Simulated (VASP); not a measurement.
# Na (P6_3/mmc) in VASP: single point with PBEsol

Aim: the single point of Na with PBEsol.

Everything below comes from runs of VASP 6.6.1. Logs are shortened: lines on timing, memory, paths and dates and some standing lists are left out, and cuts for length are marked.

## 1. The cell of the first run

The structure is hexagonal, space group P6_3/mmc (No. 194). Conventional cell: a = 3.724 Å, b = 3.724 Å, c = 6.038 Å, α = 90.00°, β = 90.00°, γ = 120.00°. Within 4.9 Å of Na (site symmetry -6m2) lie 12 Na at 3.71 to 3.72 Å.

This isn't the form of Na at room conditions, which is bcc.

## 2. Single point, PBEsol

INCAR

```
SYSTEM = Na
PREC = Accurate
ENCUT = 520
EDIFF = 1E-6
ISMEAR = 0
SIGMA = 0.1
LREAL = .False.
LASPH = .True.
NELM = 80
ALGO = Fast
ISIF = 2
LWAVE = .False.
LCHARG = .False.
GGA = PS
ISYM = 0
NBANDS = 14
```

KPOINTS

```
Automatic mesh
0
Gamma
  10 5 12
  0 0 0
```

POSCAR

```
Na
1.0
    3.7241712022      0.0000000000      0.0000000000
   -1.8620856011      6.8454848088      0.0000000000
    1.8620856011      1.5195546624      2.8448272330
Na
2
Direct
    0.0833333333      0.7500000000      0.5833333333
    0.9166666667      0.2500000000      0.4166666667
```

Potentials or basis: VASP PAW PBE potentials, release 64 (Na_pv).

On the command line:

```console
cat potpaw_PBE.64/Na_pv/POTCAR > POTCAR
mpirun -np 1 vasp_std > vasp.out
```

OUTCAR:

```text
SYSTEM = Na
   PREC = Accurate
   ENCUT = 520
   EDIFF = 1E-6
   ISMEAR = 0
   LREAL = .False.
   LASPH = .True.
   NELM = 80
   ISIF = 2
   GGA = PS
   ISYM = 0

 ion  position               nearest neighbor table
   1  0.083  0.750  0.583-
   2  0.917  0.250  0.417-

IMPORTANT INFORMATION: All symmetrisations will be switched off!
NOSYMM: (Re-)initialisation of all symmetry stuff for point group C_1.

----------------------------------------------------------------------------------------

                                     Primitive cell

  volume of cell :      72.5253

  direct lattice vectors                    reciprocal lattice vectors
     3.724171202  0.000000000  0.000000000     0.268516120  0.073040846 -0.214772114
    -1.862085601  6.845484809  0.000000000     0.000000000  0.146081691 -0.078029032
     1.862085601  1.519554662  2.844827233     0.000000000  0.000000000  0.351515195

  length of vectors
     3.724171202  7.094224768  3.724171202     0.351515195  0.165615188  0.351515195

  position of ions in fractional coordinates (direct lattice)
     0.083333333  0.750000000  0.583333333
     0.916666667  0.250000000  0.416666667

  ion indices of the primitive-cell ions
   primitive index   ion index
                 1           1
                 2           2

----------------------------------------------------------------------------------------

 KPOINTS: Automatic mesh

Automatic generation of k-mesh.
 Grid dimensions read from file:
 generate k-points for:   10    5   12

 Generating k-lattice:

  Cartesian coordinates                     Fractional coordinates (reciprocal lattice)
     0.026851612  0.007304085 -0.021477211     0.100000000  0.000000000  0.000000000
     0.000000000  0.029216338 -0.015605806     0.000000000  0.200000000  0.000000000
     0.000000000  0.000000000  0.029292933     0.000000000  0.000000000  0.083333333

  Length of vectors
     0.035151520  0.033123038  0.029292933

  Shift w.r.t. Gamma in fractional coordinates (k-lattice)
     0.000000000  0.000000000  0.000000000

 -----------------------------------------------------------------------------
|                                                                             |
|           W    W    AA    RRRRR   N    N  II  N    N   GGGG   !!!           |
|           W    W   A  A   R    R  NN   N  II  NN   N  G    G  !!!           |
|           W    W  A    A  R    R  N N  N  II  N N  N  G       !!!           |
|           W WW W  AAAAAA  RRRRR   N  N N  II  N  N N  G  GGG   !            |
|           WW  WW  A    A  R   R   N   NN  II  N   NN  G    G                |
|           W    W  A    A  R    R  N    N  II  N    N   GGGG   !!!           |
|                                                                             |
|     Your reciprocal lattice and k-lattice belong to different lattice       |
|     classes:                                                                |
|                                                                             |
|        The reciprocal lattice is hexagonal,                                 |
|        whereas your k-lattice is triclinic.                                 |
|                                                                             |
|     Results are often still useful ...                                      |
|                                                                             |
 -----------------------------------------------------------------------------

 WARNING: IBZKPT: internal override: KBLOWUP is changed to .FALSE.
      ... skipping the blow-up phase ...

 Subroutine IBZKPT returns following result:
 ===========================================

 Found    302 irreducible k-points:

 Following reciprocal coordinates:
            Coordinates               Weight
  0.000000  0.000000  0.000000      1.000000
  0.100000  0.000000  0.000000      2.000000
  0.200000  0.000000  0.000000      2.000000
  0.300000  0.000000 -0.000000      2.000000
  0.400000  0.000000  0.000000      2.000000
  0.500000  0.000000  0.000000      1.000000
[... 16 lines left out ...]
 -0.400000  0.400000 -0.000000      2.000000
 -0.300000  0.400000  0.000000      2.000000
 [... further k-points ...]
   k-points           NKPTS =    302   k-points in BZ     NKDIM =    302   number of bands    NBANDS=     14
   number of dos      NEDOS =    301   number of ions     NIONS =      2
   total plane-waves  NPLWV =  42336
   dimension x,y,z NGX =    28 NGY =   54 NGZ =   28
   dimension x,y,z NGXF=    56 NGYF=  108 NGZF=   56
   ions per type =               2
   NGX,Y,Z   is equivalent  to a cutoff of  12.50, 12.65, 12.50 a.u.
   NGXF,Y,Z  is equivalent  to a cutoff of  25.00, 25.31, 25.00 a.u.
 SYSTEM =  Na
   PREC   = accura    normal or accurate (medium, high low for compatibility)
   ISTART =      0    job   : 0-new  1-cont  2-samecut
   ICHARG =      2    charge: 1-file 2-atom 10-const
   ISPIN  =      1    spin polarized calculation?
   LNONCOLLINEAR =      F non collinear calculations
   LSORBIT =      F    spin-orbit coupling
   LASPH  =      T    aspherical Exc in radial PAW
   ENCUT  =  520.0 eV  38.22 Ry    6.18 a.u.   6.92 13.19  6.92*2*pi/ulx,y,z
   NELM   =     80;   NELMIN=  2; NELMDL= -5     # of ELM steps
   EDIFF  = 0.1E-05   stopping-criterion for ELM
   LREAL  =      F    real-space projection
   EDIFFG = 0.1E-04   stopping-criterion for IOM
   NSW    =      0    number of steps for IOM
   IBRION =     -1    ionic relax: 0-MD 1-quasi-New 2-CG
   NFREE  =      0    steps in history (QN), initial steepest desc. (CG)
   ISIF   =      2    stress and relaxation
   ISYM   =      0    0-nonsym 1-usesym 2-fastsym
   POTIM  = 0.5000    time-step for ionic-motion
   TEBEG  =    0.0;   TEEND  =   0.0 temperature during run
   PSTRESS=    0.0 pullay stress
   NELECT =      14.0000    total number of electrons
   NUPDOWN=      -1.0000    fix difference up-down
   EMIN   =  10.00;   EMAX   =-10.00  energy-range for DOS
   EFERMI =   0.00;   METHOD = LEGACY
   ISMEAR =     0;   SIGMA  =   0.10  broadening in eV -4-tet -1-fermi 0-gaus
   EFERMI_NEDOS =   21; number of points for ismear=-14 and -15
   IALGO  =     68    algorithm
   IMIX   =      4    mixing-type and parameters
     AMIX     =   0.40;   BMIX     =  1.00
     AMIX_MAG =   1.60;   BMIX_MAG =  1.00
  volume/ion in A,a.u.               =      36.26       244.71
  Fermi-wavevector in a.u.,A,eV,Ry     =   0.946138  1.787941 12.179611  0.895176
  Thomas-Fermi vector in A             =   2.074106
   LORBIT       =      0    0 simple, 1 ext, 2 COOP (PROOUT), +10 PAW based schemes
   GGA     = PS    functional components
   LHFCALC =     F    Hartree Fock is set to
   AEXX    =    0.0000 exact exchange contribution
   IVDW    =     0    specifies the selected vdW correction
   LEPSILON=     F    determine dielectric tensor
   LRPA    =     F    only Hartree local field effects (RPA)
 non-spin polarized calculation
 RMM-DIIS sequential band-by-band and
 Gauss-broadening in eV      SIGMA  =   0.10
  energy-cutoff  :      520.00
  volume of cell :       72.53
 maximum number of plane-waves:      1968
   NGX = 13   NGY = 27   NGZ = 13

 number of electron      13.9999994 magnetization

 Free energy of the ion-electron system (eV)
  ---------------------------------------------------
  ext. energy  EPLUGINS =         0.00000000
  ---------------------------------------------------
  free energy    TOTEN  =        -2.80189056 eV

  energy without entropy =       -2.79711136  energy(sigma->0) =       -2.79950096

 E-fermi :   0.3393     XC(G=0):  -6.5591

 val. band max:        0.3357756019   @ k =   0.2000  -0.2000   0.4167
 cond. band min:       0.3474779855   @ k =  -0.3000  -0.4000   0.2500
 fundamental gap:      0.0117023837
 Fermi energy:         0.3393410485

 k-point     1 :       0.0000    0.0000    0.0000
  band No.  band energies     occupation
      1     -24.4343      2.00000
      2     -24.4007      2.00000
      3     -24.4006      2.00000
      4     -24.3952      2.00000
      5     -24.3951      2.00000
      6     -24.3950      2.00000
      7      -2.9574      2.00000
      8       0.9481      0.00000
      9       1.4024      0.00000
     10      10.4099      0.00000
     11      10.4099      0.00000
     12      10.7975      0.00000
     13      10.7975      0.00000
     14      10.9666      0.00000

 k-point     2 :       0.1000    0.0000    0.0000
  band No.  band energies     occupation
      1     -24.4322      2.00000
      2     -24.4031      2.00000
      3     -24.4013      2.00000
      4     -24.3985      2.00000
      5     -24.3960      2.00000
      6     -24.3957      2.00000
      7      -2.7652      2.00000
      8       0.5181      0.01145
      9       2.1805      0.00000
     10       8.3805      0.00000
     11       9.5349      0.00000
     12       9.9041      0.00000
     13      10.9927      0.00000
     14      11.7753      0.00000

 k-point     3 :       0.2000    0.0000    0.0000
  band No.  band energies     occupation
      1     -24.4273      2.00000
      2     -24.4093      2.00000
      3     -24.4073      2.00000
      4     -24.4030      2.00000
      5     -24.3983      2.00000
      6     -24.3974      2.00000
      7      -2.1932      2.00000
      8       0.2678      1.68851
      9       3.4549      0.00000
     10       6.2816      0.00000
     11       8.2166      0.00000
     12       8.7937      0.00000
     13       9.3527      0.00000
     14      10.5581      0.00000

 k-point     4 :       0.3000    0.0000   -0.0000
  band No.  band energies     occupation
      1     -24.4259      2.00000
      2     -24.4188      2.00000
      3     -24.4115      2.00000
      4     -24.4047      2.00000
      5     -24.4012      2.00000
      6     -24.4000      2.00000
      7      -1.2541      2.00000
      8       0.3696      0.66842
      9       4.2397      0.00000
     10       5.2708      0.00000
     11       5.8579      0.00000
     12       8.3604      0.00000
     13       8.6284      0.00000
     14       9.7513      0.00000

 k-point     5 :       0.4000    0.0000    0.0000
  band No.  band energies     occupation
      1     -24.4302      2.00000
      2     -24.4277      2.00000
      3     -24.4081      2.00000
      4     -24.4054      2.00000
      5     -24.4037      2.00000
      6     -24.4027      2.00000
      7       0.0306      1.99999
      8       0.8221      0.00000
      9       2.8674      0.00000
     10       3.6321      0.00000
     11       6.9634      0.00000
[... 276 lines left out ...]
 k-point    22 :       0.5000    0.4000    0.0000
  band No.  band energies     occupation
      1     -24.4300      2.00000
      2     -24.4239      2.00000
      3     -24.4160      2.00000
      4     -24.4090      2.00000
      5     -24.4042      2.00000
      6     -24.4004      2.00000
      7       0.6258      0.00005
      8       0.7618      0.00000
      9       3.7625      0.00000
     10       3.8918      0.00000
     11       5.4058      0.00000
     12       5.4929      0.00000
     13       7.5962      0.00000
     14       8.6928      0.00000

 k-point    23 :      -0.4000    0.4000   -0.0000
  band No.  band energies     occupation
      1     -24.4265      2.00000
      2     -24.4206      2.00000
      3     -24.4197      2.00000
      4     -24.4085      2.00000
      5     -24.4027      2.00000
      6     -24.3997      2.00000
      7      -0.6167      2.00000
      8       2.1213      0.00000
      9       3.0775      0.00000
     10       3.8365      0.00000
     11       5.7700      0.00000
     12       6.2227      0.00000
     13       7.6829      0.00000
     14       8.8707      0.00000

 k-point    24 :      -0.3000    0.4000    0.0000
  band No.  band energies     occupation
      1     -24.4252      2.00000
      2     -24.4181      2.00000
      3     -24.4142      2.00000
      4     -24.4062      2.00000
      5     -24.3997      2.00000
      6     -24.3985      2.00000
      7      -1.5857      2.00000
      8       1.6107      0.00000
      9       3.1609      0.00000
     10       4.2635      0.00000
     11       6.9514      0.00000
     12       8.0256      0.00000
     13       8.0819      0.00000
     14       9.8146      0.00000

 [... further k-points ...]

------------------------ aborting loop because EDIFF is reached ----------------------------------------

  FORCE on cell =-STRESS in cart. coord.  units (eV):
  Direction    XX          YY          ZZ          XY          YZ          ZX
  --------------------------------------------------------------------------------------
  -------------------------------------------------------------------------------------
  Total        0.0325191      0.0109886      0.0051638      0.0104227     -0.0093301      0.0075227
  in kB        0.7183884      0.2427519      0.1140754      0.2302515     -0.2061133      0.1661861
  external PRESSURE =       0.3584053 kB  Pullay stress =       0.0000000 kB

 VOLUME and BASIS-vectors are now :
 -----------------------------------------------------------------------------
  energy-cutoff  :      520.00
  volume of cell :       72.53
      direct lattice vectors                 reciprocal lattice vectors
     3.724171202  0.000000000  0.000000000     0.268516120  0.073040846 -0.214772114
    -1.862085601  6.845484809  0.000000000     0.000000000  0.146081691 -0.078029032
     1.862085601  1.519554662  2.844827233     0.000000000  0.000000000  0.351515195

 POSITION                                       TOTAL-FORCE (eV/Angst)
 -----------------------------------------------------------------------------------
     -0.00000      6.02052      1.65948        -0.000033      0.000016      0.000009
      3.72417      2.34452      1.18534         0.000033     -0.000016     -0.000009
 -----------------------------------------------------------------------------------
    total drift:                                0.000021     -0.000008      0.000048

  FREE ENERGIE OF THE ION-ELECTRON SYSTEM (eV)
  ---------------------------------------------------
  free  energy   TOTEN  =        -2.8018905632 eV

  energy  without entropy=       -2.7971113572  energy(sigma->0) =       -2.79950096
```

It took 4.1 min on 1 thread of Intel Xeon Platinum 8375C at 2.90GHz (Ice Lake), shared host; peak memory 0.35 GiB.

Results:

```
Free energy            : -2.8019 eV
Pressure               : 0.0 GPa
Band gap on the k mesh : zero (bands 7 and 8 overlap by 3.78 eV)
```

Caveat: the PAW data sets were made with another functional, which shifts forces and pressure a little.
